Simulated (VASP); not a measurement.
Write the native input for VASP 6.6.1 that does the following.

- Task: single point
- Functional: PBE
- Potentials or basis: VASP PAW PBE potentials, release 64 (Cu)
- Cutoff: 520 eV
- k mesh: 6 × 6 × 6
- Occupations: gaussian, width 0.1 eV
- Spin: collinear spin
- Starting moments: [1.0] μB
- Dipole correction: no
- Further INCAR settings: ALGO = Normal; EDIFF = 1e-06; NBANDS = 16

The structure of Cu lies in POSCAR:

```
Cu
1.0
    6.4613540000      0.0000000000      0.0000000000
    0.0000000000      6.4613540000      0.0000000000
   -3.2306770000     -3.2306770000      6.4444840000
Cu
1
Direct
    0.0000000000      0.0000000000      0.0000000000
```

These files were run (other wordings do the same):

INCAR

```
PREC     = Accurate       # precision mode
ENCUT    = 520            # plane-wave cutoff, eV
EDIFF    = 1E-6           # SCF threshold, eV
ISMEAR   = 0              # smearing method
SIGMA    = 0.1            # smearing width, eV
LREAL    = False          # projectors in reciprocal space
LASPH    = True           # aspherical terms in the spheres
NELM     = 200            # most SCF steps
ALGO     = Normal         # electronic algorithm
ISIF     = 2              # what is computed and relaxed
LWAVE    = False          # write WAVECAR
LCHARG   = False          # write CHGCAR
ISPIN    = 2              # spin polarisation
MAGMOM   = 1              # initial moments
LORBIT   = 11             # projections on sites
LMAXMIX  = 4              # l up to which the mixer works
GGA      = PE             # functional
NBANDS   = 16             # bands
GGA_COMPAT= False
```

KPOINTS

```
Automatic mesh
0
Gamma
  6 6 6
```

Potentials or basis: VASP PAW PBE potentials, release 64 (Cu).

Command:

```console
$ cat potpaw_PBE.64/Cu/POTCAR > POTCAR
$ mpirun -np 1 vasp_std > vasp.out
```

Results of the run:

* Pressure: 0.0 GPa
* Band gap on the k mesh: 0.68 eV
* Net moment: 1.00 μB per cell
* Site moments: Cu +0.31 μB
* Valence electrons inside the program's atomic spheres: Cu 9.78

Wall time 4.8 min on 1 thread of Oxide Virtual Turin-like Processor, on a shared host, peak memory 0.53 GiB.
